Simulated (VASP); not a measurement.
# PtF2 (P4/mmm) in VASP: notebook

The runs below take PtF2 through single point, with PBE.

All numbers are computed with VASP 6.6.1; they aren't measurements. Logs are shortened: lines on timing, memory, paths and dates and some standing lists are left out, and cuts for length are marked.

**1. The cell of the first run**

The structure is tetragonal, space group P4/mmm (No. 123). Conventional cell: a = 3.929 Å, b = 3.929 Å, c = 2.656 Å, α = 90.00°, β = 90.00°, γ = 90.00°. Pt (site symmetry 4/mmm) has 8 F at 2.37 Å and 2 Pt at 2.66 Å within 3.1 Å. Within 3.1 Å of F (site symmetry mmm) lie 4 Pt at 2.37 Å and 6 F at 2.66 to 2.78 Å.

The cell was generated, and may not be a known phase.

**2. Single point, PBE**

INCAR

```
SYSTEM = PtF2
PREC = Accurate ; ENCUT = 600
EDIFF = 1E-6 ; ISMEAR = 0
SIGMA = 0.15 ; LREAL = .FALSE.
LASPH = .TRUE. ; NELM = 120
ALGO = Normal ; ISIF = 2
LWAVE = .FALSE. ; LCHARG = .TRUE.
GGA = PE ; LELF = .TRUE.
LVHAR = .TRUE. ; NBANDS = 19
GGA_COMPAT = .FALSE.
```

KPOINTS

```
Automatic mesh
0
G
  4 4 4
  0 0 0
```

POSCAR

```
PtF2
1.0
    3.9293249918      0.0000000000      0.0000000000
    0.0000000000      3.9293249918      0.0000000000
    0.0000000000      0.0000000000      2.6557394745
Pt F
1 2
Direct
    0.0000000000      0.0000000000      0.5000000000
    0.5000000000      0.0000000000      0.0000000000
    0.0000000000      0.5000000000      0.0000000000
```

Potentials or basis: VASP PAW PBE potentials, release 64 (Pt, F).

Command:

```
cat potpaw_PBE.64/Pt/POTCAR potpaw_PBE.64/F/POTCAR > POTCAR
mpirun -np 1 vasp_std > vasp.out
```

OUTCAR:

```text
SYSTEM = PtF2
   PREC = Accurate
   ENCUT = 600
   EDIFF = 1E-6
   ISMEAR = 0
   LREAL = .FALSE.
   LASPH = .TRUE.
   NELM = 120
   ISIF = 2
   GGA = PE

 ion  position               nearest neighbor table
   1  0.000  0.000  0.500-   2 2.37   3 2.37   2 2.37   3 2.37   3 2.37   3 2.37   2 2.37   2 2.37

   2  0.500  0.000  0.000-   1 2.37   1 2.37   1 2.37   1 2.37
   3  0.000  0.500  0.000-   1 2.37   1 2.37   1 2.37   1 2.37

  LATTYP: Found a simple tetragonal cell.
 ALAT       =     3.9293249918
 C/A-ratio  =     0.6758767676

  Lattice vectors:

 A1 = (   3.9293249918,   0.0000000000,   0.0000000000)
 A2 = (   0.0000000000,   3.9293249918,   0.0000000000)
 A3 = (   0.0000000000,   0.0000000000,   2.6557394745)

Analysis of symmetry for initial positions (statically):
=====================================================================
 Subroutine PRICEL returns:
 Original cell was already a primitive cell.

 Routine SETGRP: Setting up the symmetry group for a
 simple tetragonal supercell.

 Subroutine GETGRP returns: Found 16 space group operations
 (whereof 16 operations were pure point group operations)
 out of a pool of 16 trial point group operations.

The static configuration has the point symmetry D_4h.

Analysis of symmetry for dynamics (positions and initial velocities):
=====================================================================
 Subroutine PRICEL returns:
 Original cell was already a primitive cell.

 Routine SETGRP: Setting up the symmetry group for a
 simple tetragonal supercell.

 Subroutine GETGRP returns: Found 16 space group operations
 (whereof 16 operations were pure point group operations)
 out of a pool of 16 trial point group operations.

The dynamic configuration has the point symmetry D_4h.

 Subroutine INISYM returns: Found 16 space group operations
 (whereof 16 operations are pure point group operations),
 and found     1 'primitive' translations

----------------------------------------------------------------------------------------

                                     Primitive cell

  volume of cell :      41.0035

  direct lattice vectors                    reciprocal lattice vectors
     3.929324992  0.000000000  0.000000000     0.254496638  0.000000000  0.000000000
     0.000000000  3.929324992  0.000000000     0.000000000  0.254496638  0.000000000
     0.000000000  0.000000000  2.655739474     0.000000000  0.000000000  0.376542959

  length of vectors
     3.929324992  3.929324992  2.655739474     0.254496638  0.254496638  0.376542959

  position of ions in fractional coordinates (direct lattice)
     0.000000000  0.000000000  0.500000000
     0.500000000  0.000000000  0.000000000
     0.000000000  0.500000000  0.000000000

  ion indices of the primitive-cell ions
   primitive index   ion index
                 1           1
                 2           2
                 3           3

----------------------------------------------------------------------------------------

 KPOINTS: Automatic mesh

Automatic generation of k-mesh.
 Grid dimensions read from file:
 generate k-points for:    4    4    4

 Generating k-lattice:

  Cartesian coordinates                     Fractional coordinates (reciprocal lattice)
     0.063624159  0.000000000  0.000000000     0.250000000  0.000000000  0.000000000
     0.000000000  0.063624159  0.000000000     0.000000000  0.250000000  0.000000000
     0.000000000  0.000000000  0.094135740     0.000000000  0.000000000  0.250000000

  Length of vectors
     0.063624159  0.063624159  0.094135740

  Shift w.r.t. Gamma in fractional coordinates (k-lattice)
     0.000000000  0.000000000  0.000000000

 Subroutine IBZKPT returns following result:
 ===========================================

 Found     18 irreducible k-points:

 Following reciprocal coordinates:
            Coordinates               Weight
  0.000000  0.000000  0.000000      1.000000
  0.250000  0.000000  0.000000      4.000000
  0.500000  0.000000  0.000000      2.000000
  0.250000  0.250000  0.000000      4.000000
  0.500000  0.250000  0.000000      4.000000
  0.500000  0.500000  0.000000      1.000000
[... 10 lines left out ...]
  0.500000  0.250000  0.500000      4.000000
  0.500000  0.500000  0.500000      1.000000
   k-points           NKPTS =     18   k-points in BZ     NKDIM =     18   number of bands    NBANDS=     19
   number of dos      NEDOS =    301   number of ions     NIONS =      3
   total plane-waves  NPLWV =  24576
   dimension x,y,z NGX =    32 NGY =   32 NGZ =   24
   dimension x,y,z NGXF=    64 NGYF=   64 NGZF=   48
   ions per type =               1   2
   NGX,Y,Z   is equivalent  to a cutoff of  13.54, 13.54, 15.02 a.u.
   NGXF,Y,Z  is equivalent  to a cutoff of  27.08, 27.08, 30.05 a.u.
 SYSTEM =  PtF2
   PREC   = accura    normal or accurate (medium, high low for compatibility)
   ISTART =      0    job   : 0-new  1-cont  2-samecut
   ICHARG =      2    charge: 1-file 2-atom 10-const
   ISPIN  =      1    spin polarized calculation?
   LNONCOLLINEAR =      F non collinear calculations
   LSORBIT =      F    spin-orbit coupling
   LASPH  =      T    aspherical Exc in radial PAW
   ENCUT  =  600.0 eV  44.10 Ry    6.64 a.u.   7.85  7.85  5.30*2*pi/ulx,y,z
   NELM   =    120;   NELMIN=  2; NELMDL= -5     # of ELM steps
   EDIFF  = 0.1E-05   stopping-criterion for ELM
   LREAL  =      F    real-space projection
   EDIFFG = 0.1E-04   stopping-criterion for IOM
   NSW    =      0    number of steps for IOM
   IBRION =     -1    ionic relax: 0-MD 1-quasi-New 2-CG
   NFREE  =      0    steps in history (QN), initial steepest desc. (CG)
   ISIF   =      2    stress and relaxation
   ISYM   =      2    0-nonsym 1-usesym 2-fastsym
   POTIM  = 0.5000    time-step for ionic-motion
   TEBEG  =    0.0;   TEEND  =   0.0 temperature during run
   PSTRESS=    0.0 pullay stress
   NELECT =      24.0000    total number of electrons
   NUPDOWN=      -1.0000    fix difference up-down
   EMIN   =  10.00;   EMAX   =-10.00  energy-range for DOS
   EFERMI =   0.00;   METHOD = LEGACY
   ISMEAR =     0;   SIGMA  =   0.15  broadening in eV -4-tet -1-fermi 0-gaus
   EFERMI_NEDOS =   21; number of points for ismear=-14 and -15
   IALGO  =     38    algorithm
   IMIX   =      4    mixing-type and parameters
     AMIX     =   0.40;   BMIX     =  1.00
     AMIX_MAG =   1.60;   BMIX_MAG =  1.00
  volume/ion in A,a.u.               =      13.67        92.24
  Fermi-wavevector in a.u.,A,eV,Ry     =   1.369425  2.587837 25.515328  1.875324
  Thomas-Fermi vector in A             =   2.495301
   LORBIT       =      0    0 simple, 1 ext, 2 COOP (PROOUT), +10 PAW based schemes
   GGA     = PE    functional components
   LHFCALC =     F    Hartree Fock is set to
   AEXX    =    0.0000 exact exchange contribution
   IVDW    =     0    specifies the selected vdW correction
   LEPSILON=     F    determine dielectric tensor
   LRPA    =     F    only Hartree local field effects (RPA)
 non-spin polarized calculation
 Gauss-broadening in eV      SIGMA  =   0.15
  energy-cutoff  :      600.00
  volume of cell :       41.00
 maximum number of plane-waves:      1395
 NGX is ok and might be reduce to    32
   NGX = 15   NGY = 15   NGZ = 11

 number of electron      23.9999983 magnetization

 Free energy of the ion-electron system (eV)
  ---------------------------------------------------
  ext. energy  EPLUGINS =         0.00000000
  ---------------------------------------------------
  free energy    TOTEN  =       -10.83562320 eV

  energy without entropy =      -10.79106393  energy(sigma->0) =      -10.81334357

 E-fermi :   2.9297     XC(G=0): -10.3794

 val. band max:        2.9062622766   @ k =   0.0000   0.0000   0.2500
 cond. band min:       3.0400624960   @ k =   0.5000   0.2500   0.5000
 fundamental gap:      0.1338002194
 Fermi energy:         2.9296878264

 k-point     1 :       0.0000    0.0000    0.0000
  band No.  band energies     occupation
      1     -20.3256      2.00000
      2     -19.7555      2.00000
      3      -2.4976      2.00000
      4      -2.4976      2.00000
      5      -2.2002      2.00000
      6      -0.4319      2.00000
[... 11 lines left out ...]
     18      21.7557      0.00000
     19      22.3677      0.00000

 k-point     2 :       0.2500    0.0000    0.0000
  band No.  band energies     occupation
      1     -20.2182      2.00000
      2     -19.8083      2.00000
      3      -3.6815      2.00000
      4      -2.3768      2.00000
      5      -1.4775      2.00000
      6      -0.9757      2.00000
[... 11 lines left out ...]
     18      20.8480      0.00000
     19      21.2457      0.00000

 k-point     3 :       0.5000    0.0000    0.0000
  band No.  band energies     occupation
      1     -20.0412      2.00000
      2     -19.9298      2.00000
      3      -4.3205      2.00000
      4      -2.1665      2.00000
      5      -1.4777      2.00000
      6      -1.1320      2.00000
[... 11 lines left out ...]
     18      20.0430      0.00000
     19      20.0776      0.00000

 k-point     4 :       0.2500    0.2500    0.0000
  band No.  band energies     occupation
      1     -20.1278      2.00000
      2     -19.8382      2.00000
      3      -4.3472      2.00000
      4      -2.4092      2.00000
      5      -1.9873      2.00000
      6      -1.0169      2.00000
[... 275 lines left out ...]
     18      17.5484      0.00000
     19      19.7133      0.00000

 k-point    17 :       0.5000    0.2500    0.5000
  band No.  band energies     occupation
      1     -19.6630      2.00000
      2     -19.6251      2.00000
      3      -3.3554      2.00000
      4      -3.0344      2.00000
      5      -2.4190      2.00000
      6      -1.7560      2.00000
[... 11 lines left out ...]
     18      17.9486      0.00000
     19      18.1173      0.00000

 k-point    18 :       0.5000    0.5000    0.5000
  band No.  band energies     occupation
      1     -19.6589      2.00000
      2     -19.6589      2.00000
      3      -2.9303      2.00000
      4      -2.3953      2.00000
      5      -2.3953      2.00000
      6      -1.3267      2.00000
[... 11 lines left out ...]
     18      15.7733      0.00000
     19      18.4445      0.00000

------------------------ aborting loop because EDIFF is reached ----------------------------------------

  FORCE on cell =-STRESS in cart. coord.  units (eV):
  Direction    XX          YY          ZZ          XY          YZ          ZX
  --------------------------------------------------------------------------------------
  -------------------------------------------------------------------------------------
  Total        0.0547858      0.0547858     -0.1037126      0.0000000     -0.0000000      0.0000000
  in kB        2.1407086      2.1407086     -4.0524789      0.0000000     -0.0000000      0.0000000
  external PRESSURE =       0.0763128 kB  Pullay stress =       0.0000000 kB

 VOLUME and BASIS-vectors are now :
 -----------------------------------------------------------------------------
  energy-cutoff  :      600.00
  volume of cell :       41.00
      direct lattice vectors                 reciprocal lattice vectors
     3.929324992  0.000000000  0.000000000     0.254496638  0.000000000  0.000000000
     0.000000000  3.929324992  0.000000000     0.000000000  0.254496638  0.000000000
     0.000000000  0.000000000  2.655739474     0.000000000  0.000000000  0.376542959

 POSITION                                       TOTAL-FORCE (eV/Angst)
 -----------------------------------------------------------------------------------
      0.00000      0.00000      1.32787         0.000000      0.000000      0.000000
      1.96466      0.00000      0.00000         0.000000      0.000000      0.000000
      0.00000      1.96466      0.00000         0.000000      0.000000      0.000000
 -----------------------------------------------------------------------------------
    total drift:                                0.000000      0.000000     -0.000000

  FREE ENERGIE OF THE ION-ELECTRON SYSTEM (eV)
  ---------------------------------------------------
  free  energy   TOTEN  =       -10.8356232008 eV

  energy  without entropy=      -10.7910639295  energy(sigma->0) =      -10.81334357
```

It took 10 s on 1 thread of Intel Xeon Platinum 8375C at 2.90GHz (Ice Lake), shared host; peak memory 0.17 GiB.

What came out:

```
Free energy            : -10.8356 eV
Pressure               : 0.0 GPa
Band gap on the k mesh : zero (bands 12 and 13 overlap by 1.40 eV)
```

Stress tensor (GPa, compression positive):
```
 0.21  0.00  0.00
 0.00  0.21  0.00
 0.00  0.00 -0.41
```

Levels at points of the mesh, in eV from the Fermi level:
```
           k point  band 8  band 9  band 10  band 11  band 12  band 13  band 14  band 15  band 16  band 17
(0.00, 0.00, 0.00)   -3.35   -3.06    -1.81    -1.45    -0.72    -0.72     0.21    10.07    12.21    12.21
(0.50, 0.00, 0.00)   -3.93   -3.21    -1.04    -0.92    -0.72     0.37     3.42     6.84    12.35    14.14
(0.50, 0.50, 0.00)   -3.68   -2.79    -0.59     0.38     0.38     0.66     5.14     7.92     7.92    10.84
(0.00, 0.00, 0.50)   -3.08   -1.32     0.47     0.47     0.68     0.72     6.35     7.90    11.47    11.47
(0.50, 0.00, 0.50)   -3.35   -1.99    -1.48    -1.03     0.41     0.72     7.43     8.09     9.69    13.14
(0.50, 0.50, 0.50)   -2.63   -2.63    -2.57    -1.71    -1.41    -0.46     6.49     9.66    12.00    12.84
```

Caveat: the k points lie up to 0.59 Å⁻¹ apart, too coarse for converged energies and pressures of a metal; spin-orbit coupling is left out, which moves the levels of the heavy elements.

**3. Single point, PBE**

This run uses another cell than the first one, of 15.52 Å³/atom.

INCAR

```
SYSTEM = PtF2
PREC = Accurate ; ENCUT = 600
EDIFF = 1E-6 ; ISMEAR = 0
SIGMA = 0.1 ; LREAL = .False.
LASPH = .True. ; NELM = 120
ALGO = Normal ; ISIF = 2
LWAVE = .False. ; LCHARG = .False.
GGA = PE ; NBANDS = 19
GGA_COMPAT = .False.
```

KPOINTS

```
regular mesh
0
Gamma
  4 4 6
  0 0 0
```

POSCAR

```
PtF2
1.0
    4.0902302937      0.0000000000      0.0000000000
    0.0000000000      4.0902302937      0.0000000000
    0.0000000000      0.0000000000      2.7829021130
Pt F
1 2
Direct
    0.0000000000      0.0000000000      0.6644517652
    0.5000000000      0.0000000000      0.6644536774
    0.0000000000      0.5000000000      0.6644536774
```

Potentials or basis: VASP PAW PBE potentials, release 64 (Pt, F).

Command:

```
cat potpaw_PBE.64/Pt/POTCAR potpaw_PBE.64/F/POTCAR > POTCAR
mpirun -np 1 vasp_std > vasp.out
```

Run time: 15 s. Hardware: 1 thread of Intel Xeon Platinum 8375C at 2.90GHz (Ice Lake), shared host; peak memory 0.19 GiB.

The run converged. Its results:

```
Free energy            : -12.3243 eV
Pressure               : 0.0 GPa
Band gap on the k mesh : zero (bands 12 and 13 overlap by 2.89 eV)
```

Stress tensor (GPa, compression positive):
```
 0.26  0.00  0.00
 0.00  0.26  0.00
 0.00  0.00 -0.45
```

Levels at points of the mesh, in eV from the Fermi level:
```
           k point  band 10  band 11  band 12  band 13  band 14  band 15
(0.00, 0.00, 0.00)    -2.30    -1.00    -0.90    -0.90     1.47     9.18
(0.50, 0.00, 0.00)    -0.89    -0.76    -0.04     0.12     5.31     6.63
(0.50, 0.50, 0.00)    -0.10     0.12     0.12     3.32     6.74     7.55
(0.00, 0.00, 0.50)    -2.89    -2.00    -0.84     0.29     5.82     7.08
(0.50, 0.00, 0.50)    -1.05    -0.61    -0.21     2.35     5.30     9.26
(0.50, 0.50, 0.50)    -1.04     0.03     1.94     3.38     4.67    10.27
```

Caveat: the k points lie up to 0.38 Å⁻¹ apart, too coarse for converged energies and pressures of a metal; spin-orbit coupling is left out, which moves the levels of the heavy elements.

The gap in the log of VASP goes by the Fermi energy; the results here count the filled bands.